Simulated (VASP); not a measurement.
# VN (Fm-3m) in VASP: settings compared

VN is run at these levels: PBE+D3(BJ), PBE; tasks: single point.

Program: VASP 6.6.1. These are calculated values, not measurements. Logs are shortened: lines on timing, memory, paths and dates and some standing lists are left out, and cuts for length are marked.

## Step 1: The cell of the first run

The structure is cubic, space group Fm-3m (No. 225). Conventional cell: a = 4.125 Å, b = 4.125 Å, c = 4.125 Å, α = 90.00°, β = 90.00°, γ = 90.00°. Within 2.7 Å of V (site symmetry m-3m) lie 6 N at 2.06 Å. N (site symmetry m-3m) has 6 V at 2.06 Å within 2.7 Å.

## Step 2: Single point, PBE+D3(BJ), collinear spin, ferromagnetic start

File INCAR:

```
ALGO = Normal
EDIFF = 1E-6
ENCUT = 600
GGA = PE
GGA_COMPAT = False
ISIF = 2
ISMEAR = 0
ISPIN = 2
IVDW = 12
LASPH = True
LCHARG = False
LMAXMIX = 4
LORBIT = 11
LREAL = False
LWAVE = False
MAGMOM = 0.3 0
NBANDS = 20
NELM = 200
PREC = Accurate
SIGMA = 0.1
```

File KPOINTS:

```
k-points
0
Gamma
  6 6 6
```

File POSCAR:

```
VN
1.0
    0.0000000000      2.0624650000      2.0624650000
    2.0624650000      0.0000000000      2.0624650000
    2.0624650000      2.0624650000      0.0000000000
V N
1 1
Direct
    0.0000000000      0.0000000000      0.0000000000
    0.5000000000      0.5000000000      0.5000000000
```

Potentials or basis: VASP PAW PBE potentials, release 64 (V_sv, N).

Run with:

```bash
> cat potpaw_PBE.64/V_sv/POTCAR potpaw_PBE.64/N/POTCAR > POTCAR
> mpirun -np 1 vasp_std > vasp.out
```

OUTCAR:

```text
EDIFF = 1E-6
   ENCUT = 600
   GGA = PE
   ISIF = 2
   ISMEAR = 0
   ISPIN = 2
   IVDW = 12
   LASPH = True
   LORBIT = 11
   LREAL = False
   NELM = 200
   PREC = Accurate
 IVDW          = 12

 ion  position               nearest neighbor table
   1  0.000  0.000  0.000-   2 2.06   2 2.06   2 2.06   2 2.06   2 2.06   2 2.06
   2  0.500  0.500  0.500-   1 2.06   1 2.06   1 2.06   1 2.06   1 2.06   1 2.06

  LATTYP: Found a face centered cubic cell.
 ALAT       =     4.1249300000

  Lattice vectors:

 A1 = (   0.0000000000,   2.0624650000,   2.0624650000)
 A2 = (   2.0624650000,   0.0000000000,   2.0624650000)
 A3 = (   2.0624650000,   2.0624650000,   0.0000000000)

Analysis of symmetry for initial positions (statically):
=====================================================================
 Subroutine PRICEL returns:
 Original cell was already a primitive cell.

 Routine SETGRP: Setting up the symmetry group for a
 face centered cubic supercell.

 Subroutine GETGRP returns: Found 48 space group operations
 (whereof 48 operations were pure point group operations)
 out of a pool of 48 trial point group operations.

The static configuration has the point symmetry O_h .

Analysis of symmetry for dynamics (positions and initial velocities):
=====================================================================
 Subroutine PRICEL returns:
 Original cell was already a primitive cell.

 Routine SETGRP: Setting up the symmetry group for a
 face centered cubic supercell.

 Subroutine GETGRP returns: Found 48 space group operations
 (whereof 48 operations were pure point group operations)
 out of a pool of 48 trial point group operations.

The dynamic configuration has the point symmetry O_h .

Analysis of structural, dynamic, and magnetic symmetry:
=====================================================================
 Subroutine PRICEL returns:
 Original cell was already a primitive cell.

 Routine SETGRP: Setting up the symmetry group for a
 face centered cubic supercell.

 Subroutine GETGRP returns: Found 48 space group operations
 (whereof 48 operations were pure point group operations)
 out of a pool of 48 trial point group operations.

The overall configuration has the point symmetry O_h .

 Subroutine INISYM returns: Found 48 space group operations
 (whereof 48 operations are pure point group operations),
[... 105 lines left out ...]
   IMIX   =      4    mixing-type and parameters
     AMIX     =   0.40;   BMIX     =  1.00
     AMIX_MAG =   1.60;   BMIX_MAG =  1.00
  volume/ion in A,a.u.               =       8.77        59.20
  Fermi-wavevector in a.u.,A,eV,Ry     =   1.651084  3.120096 37.090533  2.726077
  Thomas-Fermi vector in A             =   2.739923
   LORBIT       =     11    0 simple, 1 ext, 2 COOP (PROOUT), +10 PAW based schemes
   GGA     = PE    functional components
   LHFCALC =     F    Hartree Fock is set to
   AEXX    =    0.0000 exact exchange contribution
   IVDW    =    12    specifies the selected vdW correction
   LEPSILON=     F    determine dielectric tensor
   LRPA    =     F    only Hartree local field effects (RPA)
 spin polarized calculation
 Gauss-broadening in eV      SIGMA  =   0.10
  energy-cutoff  :      600.00
  volume of cell :       17.55
 maximum number of plane-waves:       596
   NGX = 11   NGY = 11   NGZ = 11

 number of electron      18.0000005 magnetization       0.3309978

 Free energy of the ion-electron system (eV)
  ---------------------------------------------------
  ext. energy  EPLUGINS =         0.00000000
  ---------------------------------------------------
  free energy    TOTEN  =       -19.27380332 eV

  energy without entropy =      -19.26566048  energy(sigma->0) =      -19.26973190

 E-fermi :  11.9562     XC(G=0): -13.5877

 val. band max:       11.8605914139   @ k =  -0.3333   0.3333   0.1667
 cond. band min:      12.0023717175   @ k =  -0.1667   0.1667   0.0000
 fundamental gap:      0.1417803035
 Fermi energy:        11.9561917837

 spin component 1

 k-point     1 :       0.0000    0.0000    0.0000
  band No.  band energies     occupation
      1     -53.6303      1.00000
      2     -27.2661      1.00000
      3     -27.2661      1.00000
      4     -27.2661      1.00000
      5      -6.0392      1.00000
      6       9.6972      1.00000
[... 344 lines left out ...]
      6       5.3955      1.00000
[... 12 lines left out ...]
     19      35.7341      0.00000
     20      41.4458      0.00000
 Fermi energy:        11.9561917837

 spin component 2

 k-point     1 :       0.0000    0.0000    0.0000
  band No.  band energies     occupation
      1     -53.2917      1.00000
      2     -26.9311      1.00000
      3     -26.9311      1.00000
      4     -26.9311      1.00000
      5      -6.0246      1.00000
      6       9.6804      1.00000
[... 357 lines left out ...]
     19      35.8404      0.00000
     20      41.4723      0.00000

------------------------ aborting loop because EDIFF is reached ----------------------------------------

 Edisp (eV)   -0.91573

 E8    (eV) :    -0.3783

  FORCE on cell =-STRESS in cart. coord.  units (eV):
  Direction    XX          YY          ZZ          XY          YZ          ZX
  --------------------------------------------------------------------------------------
  -------------------------------------------------------------------------------------
  Total      -0.97398    -0.97398    -0.97398     0.00000     0.00000     0.00000
  in kB     -88.93421   -88.93421   -88.93421     0.00000     0.00000     0.00000
  external pressure =      -88.93 kB  Pullay stress =        0.00 kB

 VOLUME and BASIS-vectors are now :
 -----------------------------------------------------------------------------
  energy-cutoff  :      600.00
  volume of cell :       17.55
      direct lattice vectors                 reciprocal lattice vectors
     0.000000000  2.062465000  2.062465000    -0.242428356  0.242428356  0.242428356
     2.062465000  0.000000000  2.062465000     0.242428356 -0.242428356  0.242428356
     2.062465000  2.062465000  0.000000000     0.242428356  0.242428356 -0.242428356

 POSITION                                       TOTAL-FORCE (eV/Angst)
 -----------------------------------------------------------------------------------
      0.00000      0.00000      0.00000        -0.000000      0.000000      0.000000
      2.06246      2.06246      2.06246         0.000000     -0.000000     -0.000000
 -----------------------------------------------------------------------------------
    total drift:                                0.000000     -0.000000     -0.000000

  FREE ENERGIE OF THE ION-ELECTRON SYSTEM (eV)
  ---------------------------------------------------
  free  energy   TOTEN  =       -20.1895314282 eV

  energy  without entropy=      -20.1813885897  energy(sigma->0) =      -20.18546001

 total charge

# of ion       s       p       d       tot
------------------------------------------
    1        2.238   6.276   3.150  11.664
    2        1.244   2.502   0.000   3.746
--------------------------------------------------
tot          3.482   8.778   3.150  15.410

 magnetization (x)

# of ion       s       p       d       tot
------------------------------------------
    1        0.001   0.002   0.323   0.326
    2       -0.001  -0.011   0.000  -0.012
--------------------------------------------------
tot          0.001  -0.009   0.323   0.315
```

OSZICAR:

```text
N       E                     dE             d eps       ncg     rms          rms(c)
DAV:   1     0.165547478521E+03    0.16555E+03   -0.96202E+03  1280   0.110E+03
DAV:   2    -0.186676523553E+02   -0.18422E+03   -0.17411E+03  1328   0.346E+02
DAV:   3    -0.245717245114E+02   -0.59041E+01   -0.58488E+01  1444   0.663E+01
DAV:   4    -0.246002169972E+02   -0.28492E-01   -0.28487E-01  1432   0.492E+00
DAV:   5    -0.246003648496E+02   -0.14785E-03   -0.14785E-03  1420   0.354E-01    0.297E+01
DAV:   6    -0.203796362173E+02    0.42207E+01   -0.14910E+01  1496   0.477E+01    0.947E+00
DAV:   7    -0.194102803017E+02    0.96936E+00   -0.51206E+00  1380   0.244E+01    0.985E+00
DAV:   8    -0.193025620781E+02    0.10772E+00   -0.71247E-01  1352   0.899E+00    0.168E+00
DAV:   9    -0.192743948752E+02    0.28167E-01   -0.59550E-02  1404   0.292E+00    0.389E-01
DAV:  10    -0.192741247475E+02    0.27013E-03   -0.51585E-03  1392   0.641E-01    0.341E-01
DAV:  11    -0.192738945222E+02    0.23023E-03   -0.31490E-04  1420   0.190E-01    0.154E-01
DAV:  12    -0.192737977867E+02    0.96736E-04   -0.16236E-04  1376   0.145E-01    0.442E-02
DAV:  13    -0.192738026172E+02   -0.48305E-05   -0.85168E-06  1328   0.240E-02    0.185E-02
DAV:  14    -0.192738033162E+02   -0.69897E-06   -0.13675E-06   884   0.142E-02
   1 F= -.20189531E+02 E0= -.20185460E+02  d E =-.814284E-02  mag=     0.3310
```

It took 17 s on 1 thread of Intel Xeon 8259CL, shared host; peak memory 0.16 GiB.

Results:

* Free energy: -20.1895 eV
* Pressure: -8.9 GPa
* Net moment: 0.33 μB per cell
* Site moments: V +0.33; N -0.01 μB
* Valence electrons inside the program's atomic spheres: V 11.66; N 3.75
* Dispersion energy per atom: -0.458 eV

Caveat: the k points lie up to 0.44 Å⁻¹ apart; a moment this small can come from the mesh or the smearing.

[end of part 1 of 2]
